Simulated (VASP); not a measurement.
# Ga (I4/mmm) in VASP: further runs, part 2 of 2

VASP 6.6.1. The steps go on from the part before.

**3. Single point, PBEsol**

The input, INCAR:

```
ALGO     = Fast           # electronic algorithm
EDIFF    = 1E-6           # SCF threshold, eV
ENCUT    = 520            # plane-wave cutoff, eV
GGA      = PS             # functional
ISIF     = 2              # what is computed and relaxed
ISMEAR   = 0              # smearing method
LASPH    = True           # aspherical terms in the spheres
LCHARG   = False          # write CHGCAR
LREAL    = False          # projectors in reciprocal space
LWAVE    = False          # write WAVECAR
NBANDS   = 12             # bands
NELM     = 100            # most SCF steps
PREC     = Accurate       # precision mode
SIGMA    = 0.15           # smearing width, eV
```

The input, KPOINTS:

```
k-points
0
Gamma
  26 26 26
```

The input, POSCAR:

```
Ga
1.0
   -1.3212145845      1.3212145845      2.5170831701
    1.3212145845     -1.3212145845      2.5170831701
    1.3212145845      1.3212145845     -2.5170831701
Ga
1
Direct
    0.0000000000      0.0000000000      0.0000000000
```

Potentials or basis: VASP PAW PBE potentials, release 64 (Ga_d).

The run is started by

```bash
$ cat potpaw_PBE.64/Ga_d/POTCAR > POTCAR
$ mpirun -np 1 vasp_std > vasp.out
```

OUTCAR:

```text
EDIFF = 1E-6
   ENCUT = 520
   GGA = PS
   ISIF = 2
   ISMEAR = 0
   LASPH = True
   LREAL = False
   NELM = 100
   PREC = Accurate

 ion  position               nearest neighbor table
   1  0.000  0.000  0.000-

  LATTYP: Found a body centered tetragonal cell.
 ALAT       =     2.6424291690
 C/A-ratio  =     1.9051282052

  Lattice vectors:

 A1 = (  -1.3212145845,   1.3212145845,   2.5170831701)
 A2 = (   1.3212145845,  -1.3212145845,   2.5170831701)
 A3 = (   1.3212145845,   1.3212145845,  -2.5170831701)

Analysis of symmetry for initial positions (statically):
=====================================================================
 Subroutine PRICEL returns:
 Original cell was already a primitive cell.

 Routine SETGRP: Setting up the symmetry group for a
 body centered tetragonal supercell.

 Subroutine GETGRP returns: Found 16 space group operations
 (whereof 16 operations were pure point group operations)
 out of a pool of 16 trial point group operations.

The static configuration has the point symmetry D_4h.

Analysis of symmetry for dynamics (positions and initial velocities):
=====================================================================
 Subroutine PRICEL returns:
 Original cell was already a primitive cell.

 Routine SETGRP: Setting up the symmetry group for a
 body centered tetragonal supercell.

 Subroutine GETGRP returns: Found 16 space group operations
 (whereof 16 operations were pure point group operations)
 out of a pool of 16 trial point group operations.

The dynamic configuration has the point symmetry D_4h.

 Subroutine INISYM returns: Found 16 space group operations
 (whereof 16 operations are pure point group operations),
 and found     1 'primitive' translations

----------------------------------------------------------------------------------------

                                     Primitive cell

  volume of cell :      17.5754

[... 112 lines left out ...]
   LHFCALC =     F    Hartree Fock is set to
   AEXX    =    0.0000 exact exchange contribution
   IVDW    =     0    specifies the selected vdW correction
   LEPSILON=     F    determine dielectric tensor
   LRPA    =     F    only Hartree local field effects (RPA)
 non-spin polarized calculation
 RMM-DIIS sequential band-by-band and
 Gauss-broadening in eV      SIGMA  =   0.15
  energy-cutoff  :      520.00
  volume of cell :       17.58
 maximum number of plane-waves:       485
   NGX = 11   NGY = 11   NGZ = 11

 number of electron      13.0000004 magnetization

 Free energy of the ion-electron system (eV)
  ---------------------------------------------------
  ext. energy  EPLUGINS =         0.00000000
  ---------------------------------------------------
  free energy    TOTEN  =        -3.30447346 eV

  energy without entropy =       -3.30038384  energy(sigma->0) =       -3.30242865

 E-fermi :   6.0158     XC(G=0): -11.4941

 val. band max:        6.0041237133   @ k =   0.3077   0.1923   0.0769
 cond. band min:       6.0168539948   @ k =   0.3462   0.3462   0.0385
 fundamental gap:      0.0127302815
 Fermi energy:         6.0158204917

 k-point     1 :       0.0000    0.0000    0.0000
  band No.  band energies     occupation
      1      -9.1599      2.00000
      2      -8.9723      2.00000
      3      -8.7646      2.00000
      4      -8.7646      2.00000
      5      -8.5911      2.00000
      6      -5.5631      2.00000
      7      16.4084      0.00000
      8      19.5154      0.00000
      9      19.5154      0.00000
     10      20.8161      0.00000
     11      22.6980      0.00000
     12      23.5060      0.00000
[... 331 lines left out ...]
 k-point    24 :       0.3846    0.0385    0.0000
  band No.  band energies     occupation
      1      -9.0529      2.00000
      2      -8.9827      2.00000
      3      -8.7552      2.00000
      4      -8.6693      2.00000
      5      -8.6427      2.00000
      6      -1.1188      2.00000
      7       5.0088      2.00000
      8      12.1990      0.00000
      9      16.5378      0.00000
     10      19.5443      0.00000
     11      23.2737      0.00000
     12      25.7764      0.00000

 [... further k-points ...]

------------------------ aborting loop because EDIFF is reached ----------------------------------------

  FORCE on cell =-STRESS in cart. coord.  units (eV):
  Direction    XX          YY          ZZ          XY          YZ          ZX
  --------------------------------------------------------------------------------------
  -------------------------------------------------------------------------------------
  Total        0.4090769      0.4090769     -0.2570351      0.0000000     -0.0000000      0.0000000
  in kB       37.2916209     37.2916209    -23.4314249      0.0000000     -0.0000000      0.0000000
  external PRESSURE =      17.0506056 kB  Pullay stress =       0.0000000 kB

 VOLUME and BASIS-vectors are now :
 -----------------------------------------------------------------------------
  energy-cutoff  :      520.00
  volume of cell :       17.58
      direct lattice vectors                 reciprocal lattice vectors
    -1.321214585  1.321214585  2.517083170     0.000000000  0.378439661  0.198642622
     1.321214585 -1.321214585  2.517083170     0.378439661  0.000000000  0.198642622
     1.321214585  1.321214585 -2.517083170     0.378439661  0.378439661  0.000000000

 POSITION                                       TOTAL-FORCE (eV/Angst)
 -----------------------------------------------------------------------------------
      0.00000      0.00000      0.00000        -0.000000      0.000000     -0.000000
 -----------------------------------------------------------------------------------
    total drift:                               -0.000000      0.000000     -0.000000

  FREE ENERGIE OF THE ION-ELECTRON SYSTEM (eV)
  ---------------------------------------------------
  free  energy   TOTEN  =        -3.3044734576 eV

  energy  without entropy=       -3.3003838359  energy(sigma->0) =       -3.30242865
```

OSZICAR:

```text
N       E                     dE             d eps       ncg     rms          rms(c)
DAV:   1     0.426780709926E+02    0.42678E+02   -0.66913E+03 34896   0.191E+03
DAV:   2    -0.130643909887E+01   -0.43985E+02   -0.42370E+02 33656   0.261E+02
DAV:   3    -0.333876153876E+01   -0.20323E+01   -0.20280E+01 36568   0.454E+01
DAV:   4    -0.335494969530E+01   -0.16188E-01   -0.16186E-01 36648   0.426E+00
DAV:   5    -0.335512329609E+01   -0.17360E-03   -0.17360E-03 37588   0.424E-01    0.111E+00
RMM:   6    -0.331372917798E+01    0.41394E-01   -0.48358E-02 44572   0.319E+00    0.530E-01
RMM:   7    -0.330541952943E+01    0.83096E-02   -0.13746E-02 48147   0.131E+00    0.151E-01
RMM:   8    -0.330446240841E+01    0.95712E-03   -0.17220E-03 49544   0.416E-01    0.125E-02
RMM:   9    -0.330446844241E+01   -0.60340E-05   -0.22250E-04 49967   0.205E-01    0.745E-03
RMM:  10    -0.330447297638E+01   -0.45340E-05   -0.51912E-05 48291   0.789E-02    0.214E-03
RMM:  11    -0.330447345765E+01   -0.48126E-06   -0.39472E-06 31550   0.214E-02
   1 F= -.33044735E+01 E0= -.33024286E+01  d E =-.408962E-02
```

Run time: 79 s. Hardware: 1 thread of Intel Xeon 6975P-C (Granite Rapids), shared host; peak memory 0.36 GiB.

What came out:

* Free energy: -3.3045 eV
* Pressure: 1.7 GPa
* Band gap on the k mesh: zero (an odd number of electrons rules out a gap without spin polarisation)

Stress tensor (GPa, compression positive):
```
 3.73  0.00  0.00
 0.00  3.73  0.00
 0.00  0.00 -2.34
```

Levels at points of the mesh, in eV from the Fermi level:
| k point | band 4 | band 5 | band 6 | band 7 | band 8 | band 9 |
| --- | --- | --- | --- | --- | --- | --- |
| (0.00, 0.00, 0.00) | -14.78 | -14.61 | -11.58 | 10.39 | 13.50 | 13.50 |
| (0.50, 0.00, 0.00) | -14.67 | -14.61 | -4.68 | -4.16 | 6.12 | 9.94 |
| (0.50, 0.50, 0.00) | -14.68 | -14.43 | -1.30 | 0.27 | 3.00 | 5.49 |
| (0.50, 0.50, 0.50) | -14.65 | -14.58 | -6.10 | -4.58 | 9.05 | 9.05 |

Caveat: the stress differs along the axes, from -2 to 4 GPa; the PAW data sets were made with another functional, which shifts forces and pressure a little.

**4. Single point, PBEsol**

The input, INCAR:

```
ALGO = Fast ; EDIFF = 1E-7
ENCUT = 520 ; GGA = PS
ISIF = 2 ; ISMEAR = 0
LASPH = True ; LCHARG = True
LELF = True ; LREAL = False
LVHAR = True ; LWAVE = False
NBANDS = 12 ; NELM = 60
PREC = Accurate ; SIGMA = 0.15
```

KPOINTS is that of step 3.

The input, POSCAR:

```
Ga
1.0
   -1.3600959458      1.3600959458      2.3752273858
    1.3600959458     -1.3600959458      2.3752273858
    1.3600959458      1.3600959458     -2.3752273858
Ga
1
Direct
    0.0000000000      0.0000000000      0.0000000000
```

The run is started by

```bash
$ cat potpaw_PBE.64/Ga_d/POTCAR > POTCAR
$ mpirun -np 1 vasp_std > vasp.out
```

Wall time 85 s (1 thread of Intel Xeon 6975P-C (Granite Rapids), shared host); peak memory 0.37 GiB.

The run converged. Its results:

```
Free energy            : -3.3287 eV
Pressure               : 0.9 GPa
Band gap on the k mesh : zero (an odd number of electrons rules out a gap without spin polarisation)
```

Stress tensor (GPa, compression positive):
```
 1.62  0.00  0.00
 0.00  1.62  0.00
 0.00  0.00 -0.59
```

Levels at points of the mesh, in eV from the Fermi level:
```
           k point  band 3  band 4  band 5  band 6  band 7  band 8  band 9  band 10
(0.00, 0.00, 0.00)  -14.81  -14.81  -14.64  -11.59   12.22   13.20   13.20    16.50
(0.50, 0.00, 0.00)  -14.80  -14.67  -14.60   -4.84   -4.23    7.29   11.21    13.29
(0.50, 0.50, 0.00)  -14.71  -14.66  -14.48   -1.77   -0.52    3.49    5.20     7.82
(0.50, 0.50, 0.50)  -14.63  -14.63  -14.60   -5.06   -4.21    7.83    7.83    10.90
```

Caveat: the PAW data sets were made with another functional, which shifts forces and pressure a little.

**5. Single point, PBEsol**

The input, INCAR:

```
PREC     = Accurate       # precision mode
ENCUT    = 520            # plane-wave cutoff, eV
EDIFF    = 1E-7           # SCF threshold, eV
ISMEAR   = 0              # smearing method
SIGMA    = 0.15           # smearing width, eV
LREAL    = F              # projectors in reciprocal space
LASPH    = T              # aspherical terms in the spheres
NELM     = 80             # most SCF steps
ALGO     = Fast           # electronic algorithm
ISIF     = 2              # what is computed and relaxed
LWAVE    = F              # write WAVECAR
LCHARG   = T              # write CHGCAR
GGA      = PS             # functional
LELF     = T              # ELF
LVHAR    = T            
NBANDS   = 12             # bands
```

The input, KPOINTS:

```
Automatic mesh
0
Gamma
  26 26 26
```

The input, POSCAR:

```
Ga
1.0
   -1.3813508781      1.3813508781      2.3026942042
    1.3813508781     -1.3813508781      2.3026942042
    1.3813508781      1.3813508781     -2.3026942042
Ga
1
Direct
    0.0000000000      0.0000000000      0.0000000000
```

The run is started by

```bash
$ cat potpaw_PBE.64/Ga_d/POTCAR > POTCAR
$ mpirun -np 1 vasp_std > vasp.out
```

Run time: 1.8 min. Hardware: 1 thread of Intel Xeon 6975P-C (Granite Rapids), shared host; peak memory 0.36 GiB.

Results (log left out):

```
Free energy            : -3.3353 eV
Pressure               : 0.5 GPa
Band gap on the k mesh : zero (an odd number of electrons rules out a gap without spin polarisation)
```

Stress tensor (GPa, compression positive):
```
 0.96  0.00  0.00
 0.00  0.96  0.00
 0.00  0.00 -0.32
```

Levels at points of the mesh, in eV from the Fermi level:
```csv
k point,band 4,band 5,band 6,band 7,band 8,band 9
"(0.00, 0.00, 0.00)",-14.84,-14.67,-11.60,12.80,13.08,13.08
"(0.50, 0.00, 0.00)",-14.67,-14.62,-4.91,-4.27,7.98,11.97
"(0.50, 0.50, 0.00)",-14.67,-14.52,-2.02,-0.93,3.79,5.10
"(0.50, 0.50, 0.50)",-14.63,-14.62,-4.48,-3.98,7.19,7.19
```

Caveat: the PAW data sets were made with another functional, which shifts forces and pressure a little.

**6. Overview**

```tsv
cell	further INCAR settings	gap on the mesh (eV)	pressure (GPa)
a = 2.897 Å, angles 118.5, 118.5, 92.7°, 1 atom	ALGO = Fast; EDIFF = 1e-06; NBANDS = 12	none	0.6
a = 3.135 Å, angles 130.1, 130.1, 73.2°, 1 atom	ALGO = Fast; EDIFF = 1e-06; NBANDS = 12	none	1.7
a = 3.056 Å, angles 127.2, 127.2, 78.0°, 1 atom	ALGO = Fast; EDIFF = 1e-07; NBANDS = 12	none	0.9
a = 3.020 Å, angles 125.6, 125.6, 80.6°, 1 atom	ALGO = Fast; EDIFF = 1e-07; NBANDS = 12	none	0.5
```

Alike in all rows: task single point; level PBEsol; potentials or basis VASP PAW PBE potentials, release 64 (Ga_d); no spin polarisation; k mesh 26 × 26 × 26; cutoff (eV) 520; smearing gaussian 0.15 eV.

Caveats: the PAW data sets were made with another functional, which shifts forces and pressure a little; the stress differs along the axes, from -2 to 4 GPa (at least some runs).

Absolute energies hang on the potentials; compare differences alone.
